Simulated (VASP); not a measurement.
A run of VASP 6.6.1 is set up as follows.

The input INCAR:

```
PREC     = Accurate       # precision mode
ENCUT    = 520            # plane-wave cutoff, eV
EDIFF    = 1E-6           # SCF threshold, eV
ISMEAR   = 0              # smearing method
SIGMA    = 0.1            # smearing width, eV
LREAL    = False          # projectors in reciprocal space
LASPH    = True           # aspherical terms in the spheres
NELM     = 100            # most SCF steps
ALGO     = Normal         # electronic algorithm
ISIF     = 2              # what is computed and relaxed
LWAVE    = False          # write WAVECAR
LCHARG   = True           # write CHGCAR
GGA      = PE             # functional
LELF     = True           # ELF
LVHAR    = True         
NBANDS   = 25             # bands
```

KPOINTS

```
Automatic mesh
0
Gamma
  4 4 4
```

Contents of POSCAR:

```
MgF2
1.0
    0.0000000000      4.2675715800      4.2675715800
    4.2675715800      0.0000000000      4.2675715800
    4.2675715800      4.2675715800      0.0000000000
Mg F
2 4
Direct
    0.5000000000      0.5000000000      0.5000000000
    0.7500000000      0.7500000000      0.7500000000
    0.1250000000      0.6250000000      0.6250000000
    0.6250000000      0.1250000000      0.6250000000
    0.6250000000      0.6250000000      0.1250000000
    0.6250000000      0.6250000000      0.6250000000
```

Potentials or basis: VASP PAW PBE potentials, release 64 (Mg, F).

Command:

```sh
$ cat potpaw_PBE.64/Mg/POTCAR potpaw_PBE.64/F/POTCAR > POTCAR
$ mpirun -np 1 vasp_std > vasp.out
```

Predict the band gap on the k mesh.

6.56 eV, indirect (the least direct gap lies 1.2 meV higher).

What does it give for the pressure?

2.0 GPa.

Expect the measured gap to be larger: semilocal functionals such as PBE lack the derivative discontinuity.

The PBE single point behind this (6 atoms in its input) needed 18 s on one MPI rank of Intel Xeon 6975P-C (Granite Rapids). The host was shared, so the time is rough.
